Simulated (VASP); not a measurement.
# Hg2Mo in VASP: a series of runs

Runs on Hg2Mo. Level: PBE. Tasks: single point.

Program: VASP 6.6.1. These are calculated values, not measurements. Logs are shortened: lines on timing, memory, paths and dates and some standing lists are left out, and cuts for length are marked.

## Step 1: The cell of the first run

The cell holds a sheet with vacuum, 3 atoms: a = 4.783 Å, b = 4.783 Å, c = 15.000 Å, α = 90.00°, β = 90.00°, γ = 120.00°.

The cell was built from a structure type or drawn by symmetry, and may not be a known phase.

## Step 2: Single point, PBE

INCAR

```
SYSTEM = Hg2Mo
  PREC = Accurate
  ENCUT = 400
  EDIFF = 1E-6
  ISMEAR = 0
  SIGMA = 0.1
  LREAL = .False.
  LASPH = .True.
  NELM = 120
  ALGO = Normal
  ISIF = 2
  LWAVE = .False.
  LCHARG = .False.
  LDIPOL = .True.
  IDIPOL = 3
  DIPOL = 0.5 0.5 0.490
  GGA = PE
  NBANDS = 26
  GGA_COMPAT = .False.
  NELMDL = -8
```

KPOINTS

```
Automatic mesh
0
Gamma
  6 6 1
  0 0 0
```

POSCAR

```
Hg2Mo
1.0
    4.7825826100      0.0000000000      0.0000000000
   -2.3912913100      4.1418380400      0.0000000000
    0.0000000000      0.0000000000     15.0000000000
Hg Mo
2 1
Direct
    0.3333333300      0.6666666700      0.4698259800
    0.6666666700      0.3333333300      0.4698259800
    0.0000000000      0.0000000000      0.5301740200
```

Potentials or basis: VASP PAW PBE potentials, release 64 (Hg, Mo_sv).

The run is started by

```console
> cat potpaw_PBE.64/Hg/POTCAR potpaw_PBE.64/Mo_sv/POTCAR > POTCAR
> mpirun -np 1 vasp_std > vasp.out
```

OUTCAR:

```text
SYSTEM = Hg2Mo
   PREC = Accurate
   ENCUT = 400
   EDIFF = 1E-6
   ISMEAR = 0
   LREAL = .False.
   LASPH = .True.
   NELM = 120
   ISIF = 2
   GGA = PE
   NELMDL = -8

 ion  position               nearest neighbor table
   1  0.333  0.667  0.470-   2 2.76   2 2.76   2 2.76   3 2.91   3 2.91   3 2.91
   2  0.667  0.333  0.470-   1 2.76   1 2.76   1 2.76   3 2.91   3 2.91   3 2.91
   3  0.000  0.000  0.530-   1 2.91   2 2.91   2 2.91   1 2.91   2 2.91   1 2.91

  LATTYP: Found a hexagonal cell.
 ALAT       =     4.7825826100
 C/A-ratio  =     3.1363807430

  Lattice vectors:

 A1 = (   4.7825826100,   0.0000000000,   0.0000000000)
 A2 = (  -2.3912913100,   4.1418380400,   0.0000000000)
 A3 = (   0.0000000000,   0.0000000000,  15.0000000000)

Analysis of symmetry for initial positions (statically):
=====================================================================
 Subroutine PRICEL returns:
 Original cell was already a primitive cell.

 Routine SETGRP: Setting up the symmetry group for a
 hexagonal supercell.

 Subroutine GETGRP returns: Found 12 space group operations
 (whereof 12 operations were pure point group operations)
 out of a pool of 24 trial point group operations.

The static configuration has the point symmetry C_6v.

Analysis of symmetry for dynamics (positions and initial velocities):
=====================================================================
 Subroutine PRICEL returns:
 Original cell was already a primitive cell.

 Routine SETGRP: Setting up the symmetry group for a
 hexagonal supercell.

 Subroutine GETGRP returns: Found 12 space group operations
 (whereof 12 operations were pure point group operations)
 out of a pool of 24 trial point group operations.

The dynamic configuration has the point symmetry C_6v.

 Subroutine INISYM returns: Found 12 space group operations
 (whereof 12 operations are pure point group operations),
 and found     1 'primitive' translations

----------------------------------------------------------------------------------------

                                     Primitive cell

  volume of cell :     297.1302

  direct lattice vectors                    reciprocal lattice vectors
     4.782582610  0.000000000  0.000000000     0.209092050  0.120719351  0.000000000
    -2.391291310  4.141838040  0.000000000     0.000000000  0.241438702  0.000000000
     0.000000000  0.000000000 15.000000000     0.000000000  0.000000000  0.066666667

  length of vectors
     4.782582610  4.782582616 15.000000000     0.241438702  0.241438702  0.066666667

  position of ions in fractional coordinates (direct lattice)
     0.333333330  0.666666670  0.469825980
     0.666666670  0.333333330  0.469825980
     0.000000000  0.000000000  0.530174020

  ion indices of the primitive-cell ions
   primitive index   ion index
                 1           1
                 2           2
                 3           3

----------------------------------------------------------------------------------------

 KPOINTS: Automatic mesh

Automatic generation of k-mesh.
 Grid dimensions read from file:
 generate k-points for:    6    6    1

 Generating k-lattice:

  Cartesian coordinates                     Fractional coordinates (reciprocal lattice)
     0.034848675  0.020119892  0.000000000     0.166666667  0.000000000  0.000000000
     0.000000000  0.040239784  0.000000000     0.000000000  0.166666667  0.000000000
     0.000000000  0.000000000  0.066666667     0.000000000  0.000000000  1.000000000

  Length of vectors
     0.040239784  0.040239784  0.066666667

  Shift w.r.t. Gamma in fractional coordinates (k-lattice)
     0.000000000  0.000000000  0.000000000

 Subroutine IBZKPT returns following result:
 ===========================================

 Found      7 irreducible k-points:

 Following reciprocal coordinates:
            Coordinates               Weight
  0.000000  0.000000  0.000000      1.000000
  0.166667  0.000000  0.000000      6.000000
  0.333333  0.000000  0.000000      6.000000
  0.500000  0.000000  0.000000      3.000000
  0.166667  0.166667  0.000000      6.000000
  0.333333  0.166667  0.000000     12.000000
  0.333333  0.333333  0.000000      2.000000
   k-points           NKPTS =      7   k-points in BZ     NKDIM =      7   number of bands    NBANDS=     26
   number of dos      NEDOS =    301   number of ions     NIONS =      3
   total plane-waves  NPLWV = 100352
   dimension x,y,z NGX =    32 NGY =   32 NGZ =   98
   dimension x,y,z NGXF=    64 NGYF=   64 NGZF=  196
   ions per type =               2   1
   NGX,Y,Z   is equivalent  to a cutoff of  11.12, 11.12, 10.86 a.u.
   NGXF,Y,Z  is equivalent  to a cutoff of  22.25, 22.25, 21.72 a.u.
 SYSTEM =  Hg2Mo
   PREC   = accura    normal or accurate (medium, high low for compatibility)
   ISTART =      0    job   : 0-new  1-cont  2-samecut
   ICHARG =      2    charge: 1-file 2-atom 10-const
   ISPIN  =      1    spin polarized calculation?
   LNONCOLLINEAR =      F non collinear calculations
   LSORBIT =      F    spin-orbit coupling
   LASPH  =      T    aspherical Exc in radial PAW
   ENCUT  =  400.0 eV  29.40 Ry    5.42 a.u.   7.80  7.80 24.46*2*pi/ulx,y,z
   NELM   =    120;   NELMIN=  2; NELMDL= -8     # of ELM steps
   EDIFF  = 0.1E-05   stopping-criterion for ELM
   LREAL  =      F    real-space projection
   EDIFFG = 0.1E-04   stopping-criterion for IOM
   NSW    =      0    number of steps for IOM
   IBRION =     -1    ionic relax: 0-MD 1-quasi-New 2-CG
   NFREE  =      0    steps in history (QN), initial steepest desc. (CG)
   ISIF   =      2    stress and relaxation
   ISYM   =      2    0-nonsym 1-usesym 2-fastsym
   POTIM  = 0.5000    time-step for ionic-motion
   TEBEG  =    0.0;   TEEND  =   0.0 temperature during run
   PSTRESS=    0.0 pullay stress
   NELECT =      38.0000    total number of electrons
   NUPDOWN=      -1.0000    fix difference up-down
   EMIN   =  10.00;   EMAX   =-10.00  energy-range for DOS
   EFERMI =   0.00;   METHOD = LEGACY
   ISMEAR =     0;   SIGMA  =   0.10  broadening in eV -4-tet -1-fermi 0-gaus
   EFERMI_NEDOS =   21; number of points for ismear=-14 and -15
   IALGO  =     38    algorithm
   IMIX   =      4    mixing-type and parameters
     AMIX     =   0.40;   BMIX     =  1.00
     AMIX_MAG =   1.60;   BMIX_MAG =  1.00
  volume/ion in A,a.u.               =      99.04       668.38
  Fermi-wavevector in a.u.,A,eV,Ry     =   0.824810  1.558664  9.256193  0.680311
  Thomas-Fermi vector in A             =   1.936559
   LORBIT       =      0    0 simple, 1 ext, 2 COOP (PROOUT), +10 PAW based schemes
   GGA     = PE    functional components
   LHFCALC =     F    Hartree Fock is set to
   AEXX    =    0.0000 exact exchange contribution
   IVDW    =     0    specifies the selected vdW correction
   LEPSILON=     F    determine dielectric tensor
   LRPA    =     F    only Hartree local field effects (RPA)
 non-spin polarized calculation
 Gauss-broadening in eV      SIGMA  =   0.10
  energy-cutoff  :      400.00
  volume of cell :      297.13
 maximum number of plane-waves:      5436
 NGX is ok and might be reduce to    32
   NGX = 15   NGY = 15   NGZ = 49

 number of electron      38.0000000 magnetization

 dipolmoment           0.000000      0.000000     -0.064139 electrons x Angstroem

 Free energy of the ion-electron system (eV)
  ---------------------------------------------------
  ext. energy  EPLUGINS =         0.00000000
  ---------------------------------------------------
  free energy    TOTEN  =        -5.86858129 eV

  energy without entropy =       -5.80935828  energy(sigma->0) =       -5.83896979

 E-fermi :  -2.2181     XC(G=0):  -3.5212

 val. band max:       -2.2414295932   @ k =   0.1667   0.1667   0.0000
 cond. band min:      -2.1446847893   @ k =   0.3333   0.3333   0.0000
 fundamental gap:      0.0967448039
 Fermi energy:        -2.2180785884

 k-point     1 :       0.0000    0.0000    0.0000
  band No.  band energies     occupation
      1     -63.1338      2.00000
      2     -37.2723      2.00000
      3     -37.2723      2.00000
      4     -37.1486      2.00000
      5     -10.8969      2.00000
      6      -9.7442      2.00000
[... 18 lines left out ...]
     25       2.6388      0.00000
     26       3.5258      0.00000

 k-point     2 :       0.1667    0.0000    0.0000
  band No.  band energies     occupation
      1     -63.1338      2.00000
      2     -37.2729      2.00000
      3     -37.2723      2.00000
      4     -37.1486      2.00000
      5     -10.7607      2.00000
      6     -10.0443      2.00000
[... 18 lines left out ...]
     25       1.7068      0.00000
     26       2.5681      0.00000

 k-point     3 :       0.3333    0.0000    0.0000
  band No.  band energies     occupation
      1     -63.1337      2.00000
      2     -37.2742      2.00000
      3     -37.2723      2.00000
      4     -37.1482      2.00000
      5     -10.6114      2.00000
      6     -10.2634      2.00000
[... 18 lines left out ...]
     25       1.9673      0.00000
     26       2.7929      0.00000

 k-point     4 :       0.5000    0.0000    0.0000
  band No.  band energies     occupation
      1     -63.1337      2.00000
      2     -37.2749      2.00000
      3     -37.2722      2.00000
      4     -37.1480      2.00000
      5     -10.6692      2.00000
      6     -10.3440      2.00000
[... 18 lines left out ...]
     25       2.2561      0.00000
     26       3.1987      0.00000

 k-point     5 :       0.1667    0.1667    0.0000
  band No.  band energies     occupation
      1     -63.1338      2.00000
      2     -37.2737      2.00000
      3     -37.2725      2.00000
      4     -37.1484      2.00000
      5     -10.6169      2.00000
      6     -10.2801      2.00000
[... 18 lines left out ...]
     25       2.7762      0.00000
     26       3.0021      0.00000

 k-point     6 :       0.3333    0.1667    0.0000
  band No.  band energies     occupation
      1     -63.1337      2.00000
      2     -37.2744      2.00000
      3     -37.2727      2.00000
      4     -37.1480      2.00000
      5     -10.6706      2.00000
      6     -10.3262      2.00000
[... 18 lines left out ...]
     25       2.5047      0.00000
     26       3.2053      0.00000

 k-point     7 :       0.3333    0.3333    0.0000
  band No.  band energies     occupation
      1     -63.1337      2.00000
      2     -37.2738      2.00000
      3     -37.2738      2.00000
      4     -37.1480      2.00000
      5     -10.7268      2.00000
      6     -10.3030      2.00000
[... 18 lines left out ...]
     25       1.2172      0.00000
     26       3.9143      0.00000

------------------------ aborting loop because EDIFF is reached ----------------------------------------

 vacuum level on the upper side and lower side of the slab       (xc-potential included)        -0.425         0.129

  FORCE on cell =-STRESS in cart. coord.  units (eV):
  Direction    XX          YY          ZZ          XY          YZ          ZX
  --------------------------------------------------------------------------------------
  -------------------------------------------------------------------------------------
  Total       -0.7740731     -0.7740731     -0.9142873      0.0000000      0.0000000      0.0000000
  in kB       -4.1739351     -4.1739351     -4.9299945      0.0000000      0.0000000      0.0000000
  external PRESSURE =      -4.4259549 kB  Pullay stress =       0.0000000 kB

 VOLUME and BASIS-vectors are now :
 -----------------------------------------------------------------------------
  energy-cutoff  :      400.00
  volume of cell :      297.13
      direct lattice vectors                 reciprocal lattice vectors
     4.782582610  0.000000000  0.000000000     0.209092050  0.120719351  0.000000000
    -2.391291310  4.141838040  0.000000000     0.000000000  0.241438702  0.000000000
     0.000000000  0.000000000 15.000000000     0.000000000  0.000000000  0.066666667

 POSITION                                       TOTAL-FORCE (eV/Angst)
 -----------------------------------------------------------------------------------
     -0.00000      2.76123      7.04739         0.000000     -0.000000      0.430862
      2.39129      1.38061      7.04739        -0.000000      0.000000      0.430862
      0.00000      0.00000      7.95261         0.000000      0.000000     -0.861724
 -----------------------------------------------------------------------------------
    total drift:                               -0.000000     -0.000000      0.000041

  FREE ENERGIE OF THE ION-ELECTRON SYSTEM (eV)
  ---------------------------------------------------
  free  energy   TOTEN  =        -5.8685812938 eV

  energy  without entropy=       -5.8093582788  energy(sigma->0) =       -5.83896979

 vacuum level on the upper side and lower side of the slab         1.623         2.235
```

Run time: 1.8 min. Hardware: 1 thread of Intel Xeon 8259CL, shared host; peak memory 0.31 GiB.

Results:

* Free energy: -5.8686 eV
* Largest force: 0.862 eV/Å
* Band gap on the k mesh: zero (bands 19 and 20 overlap by 0.15 eV)

Forces on the atoms (eV/Å):
```
Hg   0.000  0.000  0.431
Hg   0.000  0.000  0.431
Mo   0.000  0.000 -0.862
```

Caveat: spin-orbit coupling is left out, which moves the levels of the heavy elements.

## Step 3: Single point, PBE

This run uses another cell than the first one.

INCAR

```
SYSTEM = Hg2Mo
ALGO = Normal ; DIPOL = 0.5 0.5 0.287
EDIFF = 1E-6 ; ENCUT = 400
GGA = PE ; GGA_COMPAT = .False.
IDIPOL = 3 ; ISIF = 2
ISMEAR = 0 ; LASPH = .True.
LCHARG = .False. ; LDIPOL = .True.
LREAL = .False. ; LWAVE = .False.
NBANDS = 26 ; NELM = 120
NELMDL = -8 ; PREC = Accurate
SIGMA = 0.1
```

KPOINTS

```
k-points
0
Gamma
  6 6 1
  0 0 0
```

POSCAR

```
Hg2Mo
1.0
    4.8667958547      0.0000000029      0.0000000000
   -2.4333979299      4.2147688437      0.0000000000
    0.0000000000      0.0000000000     25.6104412000
Hg Mo
2 1
Direct
    0.3333333333      0.6666666667      0.2841035388
    0.6666666667      0.3333333333      0.2841035388
    0.0000000000      0.0000000000      0.2926679666
```

Potentials or basis: VASP PAW PBE potentials, release 64 (Hg, Mo_sv).

The run is started by

```console
> cat potpaw_PBE.64/Hg/POTCAR potpaw_PBE.64/Mo_sv/POTCAR > POTCAR
> mpirun -np 1 vasp_std > vasp.out
```

It took 4.1 min on 1 thread of Intel Xeon 8259CL, shared host; peak memory 0.41 GiB.

It converged, with:

```yaml
Free_energy: -6.1914 eV
Largest_force: 0.032 eV/Å
Band_gap_on_the_k_mesh: zero (bands 19 and 20 overlap by 0.02 eV)
```

Forces on the atoms (eV/Å):
```
Hg   0.000  0.000 -0.016
Hg   0.000  0.000 -0.016
Mo   0.000  0.000  0.032
```

Levels at points of the mesh, in eV from the Fermi level:
```tsv
k point	band 14	band 15	band 16	band 17	band 18	band 19	band 20	band 21	band 22	band 23
(0.00, 0.00, 0.00)	-6.57	-6.38	-1.91	-1.91	-0.42	0.01	0.01	0.10	1.41	3.82
(0.50, 0.00, 0.00)	-6.56	-4.84	-4.77	-0.84	-0.15	0.03	0.04	0.05	0.67	2.80
```

Caveat: spin-orbit coupling is left out, which moves the levels of the heavy elements.

[end of part 1 of 2]
